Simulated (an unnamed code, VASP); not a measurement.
**In2SnTe2: VASP beside the unnamed code**

The input INCAR:

```
SYSTEM = In2SnTe2
  ALGO = Fast
  EDIFF = 1E-6
  EDIFFG = -0.04
  ENCUT = 600
  GGA = PE
  IBRION = 2
  ISIF = 3
  ISMEAR = 0
  LASPH = .True.
  LCHARG = .False.
  LREAL = .False.
  LWAVE = .False.
  NELM = 60
  NSW = 90
  PREC = Accurate
  SIGMA = 0.1
```

File KPOINTS:

```
k-points
0
Gamma
  6 6 4
  0 0 0
```

File POSCAR:

```
In2SnTe2
1.0
    5.3903380990      0.0000000000      0.0000000000
   -2.6951690495      4.6681697287      0.0000000000
    0.0000000000      0.0000000000      6.5390236585
In Sn Te
2 1 2
Direct
    0.3333333333      0.6666666667      0.4356633583
    0.6666666667      0.3333333333      0.4356633583
    0.0000000000      0.0000000000      0.2006153152
    0.3333333333      0.6666666667      0.9318295591
    0.6666666667      0.3333333333      0.9318295591
```

Input for the unnamed code:

```yaml
crystal:
  lattice:
    - [5.390338099, 0.0, 0.0]
    - [-2.6951690495, 4.6681697287, 0.0]
    - [0.0, 0.0, 6.5390236585]
  atoms:
    - { symbol: In, position: [0.3333333333, 0.6666666667, 0.4356633583] }
    - { symbol: In, position: [0.6666666667, 0.3333333333, 0.4356633583] }
    - { symbol: Sn, position: [0.0, 0.0, 0.2006153152] }
    - { symbol: Te, position: [0.3333333333, 0.6666666667, 0.9318295591] }
    - { symbol: Te, position: [0.6666666667, 0.3333333333, 0.9318295591] }
basis:
  ecutwfc: 420
kpoints:
  mp_grid: { grid: [6, 6, 4] }
hamiltonian:
  xc: pbe
scf:
  occupations: { method: gaussian, width: 0.1 }
  lower_state_search: "off"
output:
  forces: true
  stress: true
  eigenvalues: true
relax:
  adjacent_minimum: "off"
  f_tol: 0.04
  max_steps: 70
  cell: { stress_tol: 0.4 }
```

Alike in both runs: task relaxation of cell and atoms; functional PBE; k mesh 6 × 6 × 4; occupations gaussian, width 0.1 eV; no spin polarisation.

|  | VASP | unnamed code |
| --- | --- | --- |
| version | VASP 6.6.1 | unnamed code |
| potentials or method | VASP PAW PBE potentials, release 64 (In_d, Sn_d, Te) | scalar-relativistic, plane waves, PAW |
| plane-wave cutoff (eV) | 600 | 420 |
| valence electrons in the cell | 52 | 72 |

The unnamed code gave:

```
gap on the k mesh at the Fermi level, each at its own relaxed structure (eV)  : none
relaxed volume (Å³/atom)                                                      : 32.20
relaxed length of the cell vector where the two differ most in proportion (Å) : 6.338
```

What did VASP give for the same quantities?

gap on the k mesh at the Fermi level, each at its own relaxed structure (eV): none; relaxed volume (Å³/atom): 32.20; relaxed length of the cell vector where the two differ most in proportion (Å): 6.334.

A gap of «none» marks a metal or a gap that the smearing closes. VASP's potentials hold 52 valence electrons a cell and the unnamed code's 72, so a difference there can come from the potentials and not from the codes.

Neither program's run includes spin-orbit coupling.

How long it took:

|  | VASP | unnamed code |
| --- | --- | --- |
| wall time | not given | 33 s |
| run on | 1 core | 1 thread |
| processor | Intel Xeon 6975P-C (Granite Rapids) | Intel Xeon 6975P-C (Granite Rapids) |
| launch command | `mpirun -np 1 vasp_std > vasp.out` | `dft run input.yaml --threads 1 --pin off --max-ram 2560MiB --backend cpu --events-out ev --progress --plain --runs-dir out` |

Each run was timed once on a shared host, so it is rough. The unnamed code's time covers its whole relaxation, of 5 steps. The unnamed code was a development build. These times show the scale of the cost.
